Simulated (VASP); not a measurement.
# Pt (P6_3/mmc) in VASP: further runs, part 2 of 2

VASP 6.6.1.

### Step 3. Relaxation of cell and atoms, PBE, target pressure 260 GPa, at which the enthalpy is minimised

This run uses another cell than the first one, of 10.69 Å³/atom.

INCAR reads:

```
SYSTEM = Pt
PREC     = Accurate       ! precision mode
ENCUT    = 600            ! plane-wave cutoff, eV
EDIFF    = 1E-7           ! SCF threshold, eV
ISMEAR   = -1             ! smearing method
SIGMA    = 0.05           ! smearing width, eV
LREAL    = .FALSE.        ! projectors in reciprocal space
LASPH    = .TRUE.         ! aspherical terms in the spheres
NELM     = 60             ! most SCF steps
ALGO     = Normal         ! electronic algorithm
ISIF     = 3              ! what is computed and relaxed
LWAVE    = .FALSE.        ! write WAVECAR
LCHARG   = .FALSE.        ! write CHGCAR
GGA      = PE             ! functional
IBRION   = 2              ! ionic algorithm
NSW      = 32             ! ionic steps
EDIFFG   = -0.005         ! ionic threshold
PSTRESS  = 2600.0
```

KPOINTS reads:

```
Automatic mesh
0
G
  18 18 10
  0 0 0
```

POSCAR reads:

```
Pt
1.0
    2.4481204231      0.0000000000      0.0000000000
   -1.2240602116      2.1201344780      0.0000000000
    0.0000000000      0.0000000000      4.1206582264
Pt
2
Direct
    0.3333333333      0.6666666667      0.2500000000
    0.6666666667      0.3333333333      0.7500000000
```

Potentials or basis: VASP PAW PBE potentials, release 64 (Pt).

Run with:

```
> cat potpaw_PBE.64/Pt/POTCAR > POTCAR
> mpirun -np 1 vasp_std > vasp.out
```

OUTCAR:

```text
SYSTEM = Pt
   PREC = Accurate
   ENCUT = 600
   EDIFF = 1E-7
   ISMEAR = -1
   LREAL = .FALSE.
   LASPH = .TRUE.
   NELM = 60
   ISIF = 3
   GGA = PE
   IBRION = 2
   NSW = 32
   EDIFFG = -0.005
   PSTRESS = 2600.0

 ion  position               nearest neighbor table
   1  0.333  0.667  0.250-   2 2.50   2 2.50   2 2.50   2 2.50   2 2.50   2 2.50
   2  0.667  0.333  0.750-   1 2.50   1 2.50   1 2.50   1 2.50   1 2.50   1 2.50

  LATTYP: Found a hexagonal cell.
 ALAT       =     2.4481204231
 C/A-ratio  =     1.6831926189

  Lattice vectors:

 A1 = (   2.4481204231,   0.0000000000,   0.0000000000)
 A2 = (  -1.2240602116,   2.1201344780,   0.0000000000)
 A3 = (   0.0000000000,   0.0000000000,   4.1206582264)

Analysis of symmetry for initial positions (statically):
=====================================================================
 Subroutine PRICEL returns:
 Original cell was already a primitive cell.

 Routine SETGRP: Setting up the symmetry group for a
 hexagonal supercell.

 Subroutine GETGRP returns: Found 24 space group operations
 (whereof 12 operations were pure point group operations)
 out of a pool of 24 trial point group operations.

The static configuration has the point symmetry D_3d.
 The point group associated with its full space group is D_6h.

Analysis of symmetry for dynamics (positions and initial velocities):
=====================================================================
 Subroutine PRICEL returns:
 Original cell was already a primitive cell.

 Routine SETGRP: Setting up the symmetry group for a
 hexagonal supercell.

 Subroutine GETGRP returns: Found 24 space group operations
 (whereof 12 operations were pure point group operations)
 out of a pool of 24 trial point group operations.

The dynamic configuration has the point symmetry D_3d.
 The point group associated with its full space group is D_6h.

 Subroutine INISYM returns: Found 24 space group operations
 (whereof 12 operations are pure point group operations),
 and found     1 'primitive' translations

----------------------------------------------------------------------------------------

                                     Primitive cell

  volume of cell :      21.3876

  direct lattice vectors                    reciprocal lattice vectors
     2.448120423  0.000000000  0.000000000     0.408476638  0.235834097  0.000000000
    -1.224060212  2.120134478  0.000000000     0.000000000  0.471668194  0.000000000
     0.000000000  0.000000000  4.120658226     0.000000000  0.000000000  0.242679675

  length of vectors
     2.448120423  2.448120423  4.120658226     0.471668194  0.471668194  0.242679675

  position of ions in fractional coordinates (direct lattice)
     0.333333333  0.666666667  0.250000000
     0.666666667  0.333333333  0.750000000

  ion indices of the primitive-cell ions
   primitive index   ion index
                 1           1
                 2           2

----------------------------------------------------------------------------------------

 KPOINTS: Automatic mesh

Automatic generation of k-mesh.
[... 49 lines left out ...]
   number of dos      NEDOS =    301   number of ions     NIONS =      2
   total plane-waves  NPLWV =  14400
   dimension x,y,z NGX =    20 NGY =   20 NGZ =   36
   dimension x,y,z NGXF=    40 NGYF=   40 NGZF=   72
   ions per type =               2
   NGX,Y,Z   is equivalent  to a cutoff of  13.58, 13.58, 14.52 a.u.
   NGXF,Y,Z  is equivalent  to a cutoff of  27.16, 27.16, 29.05 a.u.
 SYSTEM =  Pt
   PREC   = accura    normal or accurate (medium, high low for compatibility)
   ISTART =      0    job   : 0-new  1-cont  2-samecut
   ICHARG =      2    charge: 1-file 2-atom 10-const
   ISPIN  =      1    spin polarized calculation?
   LNONCOLLINEAR =      F non collinear calculations
   LSORBIT =      F    spin-orbit coupling
   LASPH  =      T    aspherical Exc in radial PAW
   ENCUT  =  600.0 eV  44.10 Ry    6.64 a.u.   4.89  4.89  8.23*2*pi/ulx,y,z
   NELM   =     60;   NELMIN=  2; NELMDL= -5     # of ELM steps
   EDIFF  = 0.1E-06   stopping-criterion for ELM
   LREAL  =      F    real-space projection
   EDIFFG = -.5E-02   stopping-criterion for IOM
   NSW    =     32    number of steps for IOM
   IBRION =      2    ionic relax: 0-MD 1-quasi-New 2-CG
   NFREE  =      1    steps in history (QN), initial steepest desc. (CG)
   ISIF   =      3    stress and relaxation
   ISYM   =      2    0-nonsym 1-usesym 2-fastsym
   POTIM  = 0.5000    time-step for ionic-motion
   TEBEG  =    0.0;   TEEND  =   0.0 temperature during run
   PSTRESS= 2600.0 pullay stress
   NELECT =      20.0000    total number of electrons
   NUPDOWN=      -1.0000    fix difference up-down
   EMIN   =  10.00;   EMAX   =-10.00  energy-range for DOS
   EFERMI =   0.00;   METHOD = LEGACY
   ISMEAR =    -1;   SIGMA  =   0.05  broadening in eV -4-tet -1-fermi 0-gaus
   EFERMI_NEDOS =   21; number of points for ismear=-14 and -15
   IALGO  =     38    algorithm
   IMIX   =      4    mixing-type and parameters
     AMIX     =   0.40;   BMIX     =  1.00
     AMIX_MAG =   1.60;   BMIX_MAG =  1.00
  volume/ion in A,a.u.               =      10.69        72.17
  Fermi-wavevector in a.u.,A,eV,Ry     =   1.600899  3.025260 34.870062  2.562877
  Thomas-Fermi vector in A             =   2.697962
   LORBIT       =      0    0 simple, 1 ext, 2 COOP (PROOUT), +10 PAW based schemes
   GGA     = PE    functional components
   LHFCALC =     F    Hartree Fock is set to
   AEXX    =    0.0000 exact exchange contribution
   IVDW    =     0    specifies the selected vdW correction
   LEPSILON=     F    determine dielectric tensor
   LRPA    =     F    only Hartree local field effects (RPA)
 conjugate gradient relaxation of ions
 non-spin polarized calculation
  energy-cutoff  :      600.00
  volume of cell :       21.39
 maximum number of plane-waves:       738
 NGX is ok and might be reduce to    20

--------------------------------------- Ionic step        1  -------------------------------------------

 number of electron      20.0000002 magnetization

 Free energy of the ion-electron system (eV)
  ---------------------------------------------------
  ext. energy  EPLUGINS =         0.00000000
  ---------------------------------------------------
  free energy    TOTEN  =        -6.56354157 eV

  energy without entropy =       -6.54458995  energy(sigma->0) =       -6.55406576

------------------------ aborting loop because EDIFF is reached ----------------------------------------

  FORCE on cell =-STRESS in cart. coord.  units (eV):
  Direction    XX          YY          ZZ          XY          YZ          ZX
  --------------------------------------------------------------------------------------
  -------------------------------------------------------------------------------------
  Total       34.9101171     34.9101171     34.8968650     -0.0000000      0.0000000     -0.0000000
  in kB     2615.1650760   2615.1650762   2614.1723365     -0.0000001      0.0000000     -0.0000000
  external PRESSURE =      14.8341629 kB  Pullay stress =    2600.0000000 kB
[... 63 lines left out ...]
--------------------------------------- Ionic step        3  -------------------------------------------

 number of electron      20.0000002 magnetization

 Free energy of the ion-electron system (eV)
  ---------------------------------------------------
  ext. energy  EPLUGINS =         0.00000000
  ---------------------------------------------------
  free energy    TOTEN  =        -6.60198731 eV

  energy without entropy =       -6.58299681  energy(sigma->0) =       -6.59249206

 E-fermi :  19.2039     XC(G=0): -15.6193

 val. band max:       19.1924440511   @ k =   0.3333   0.0556   0.4000
 cond. band min:      19.2136065005   @ k =   0.3889   0.0556   0.2000
 fundamental gap:      0.0211624494
 Fermi energy:        19.2038968164

 k-point     1 :       0.0000    0.0000    0.0000
  band No.  band energies     occupation
      1       4.5943      2.00000
      2       7.3885      2.00000
      3      12.2675      2.00000
      4      12.8364      2.00000
      5      12.8364      2.00000
      6      13.6509      2.00000
      7      13.6509      2.00000
      8      15.3876      2.00000
      9      15.3876      2.00000
     10      17.0309      2.00000
     11      18.6850      1.99994
     12      18.6850      1.99994
     13      27.5873      0.00000
     14      32.4913      0.00000
[... 377 lines left out ...]
      1       8.3533      2.00000
      2       8.8985      2.00000
      3       8.9423      2.00000
      4      12.6000      2.00000
      5      13.2182      2.00000
      6      13.2820      2.00000
      7      14.0004      2.00000
      8      18.4492      2.00000
      9      19.1033      1.76414
     10      19.2922      0.29229
     11      22.2375      0.00000
     12      26.4503      0.00000
     13      28.6145      0.00000
     14      30.5655      0.00000

 [... further k-points ...]
[... 5 lines left out ...]
  --------------------------------------------------------------------------------------
  -------------------------------------------------------------------------------------
  Total       34.7506184     34.7506184     34.7463455     -0.0000000     -0.0000000      0.0000000
  in kB     2600.3443924   2600.3443926   2600.0246600     -0.0000001     -0.0000000      0.0000000
  external PRESSURE =       0.2378150 kB  Pullay stress =    2600.0000000 kB
[... 21 lines left out ...]
  energy  without entropy=       -6.5829968087  energy(sigma->0) =       -6.59249206

  enthalpy is  TOTEN    =        28.1440286661 eV   P V=       34.7460159776

 reached required accuracy - stopping structural energy minimisation
```

Wall time 85 s (1 thread of Intel Xeon Platinum 8488C (Sapphire Rapids), shared host); peak memory 0.21 GiB.

What came out:

```
Free energy                                                : -6.6020 eV
Relaxed volume                                             : 10.71 Å³/atom
Relaxed cell                                               : a = 2.449 Å, b = 2.449 Å, c = 4.122 Å, α = 90.00°, β = 90.00°, γ = 120.00°
Space group after relaxing (to 0.1 Å)                      : P6_3/mmc (No. 194)
Energy change on relaxing (the run minimises the enthalpy) : -19.2 meV/atom
Ionic steps                                                : 3
Pressure after relaxing                                    : 260.0 GPa
Band gap on the k mesh                                     : zero (bands 10 and 11 overlap by 2.45 eV)
```

Step by step:
```csv
step,energy change (eV),largest force (eV/Å),pressure (GPa),volume (Å³)
1,0.0000,0.0000,261.48,21.39
2,-0.4843,0.0000,242.73,21.70
3,-0.0384,0.0000,260.02,21.41
```

Final structure:
```yaml
crystal:
  lattice:
    - [2.44904, 0.00000, 0.00000]
    - [-1.22452, 2.12093, 0.00000]
    - [0.00000, 0.00000, 4.12211]
  atoms:
    - { symbol: Pt, position: [0.33333, 0.66667, 0.25000] }
    - { symbol: Pt, position: [0.66667, 0.33333, 0.75000] }
```

Levels at points of the mesh, in eV from the Fermi level:
```
           k point  band 7  band 8  band 9  band 10  band 11  band 12  band 13  band 14
(0.00, 0.00, 0.00)   -5.55   -3.82   -3.82    -2.17    -0.52    -0.52     8.38    13.29
(0.50, 0.00, 0.00)   -5.02    0.30    0.42     0.91     3.36     5.34     9.68    11.48
(0.00, 0.00, 0.50)   -6.41   -6.41   -1.54    -1.54    -1.54    -1.54    12.87    12.87
(0.50, 0.00, 0.50)   -2.08   -2.08    0.70     0.70     1.92     1.92     9.75     9.75
```

Caveat: the cell is relaxed towards a set pressure, so the run minimises the enthalpy, not the energy; spin-orbit coupling is left out, which moves the levels of the heavy elements.

The gap in the log of VASP goes by the Fermi energy; the results here count the filled bands.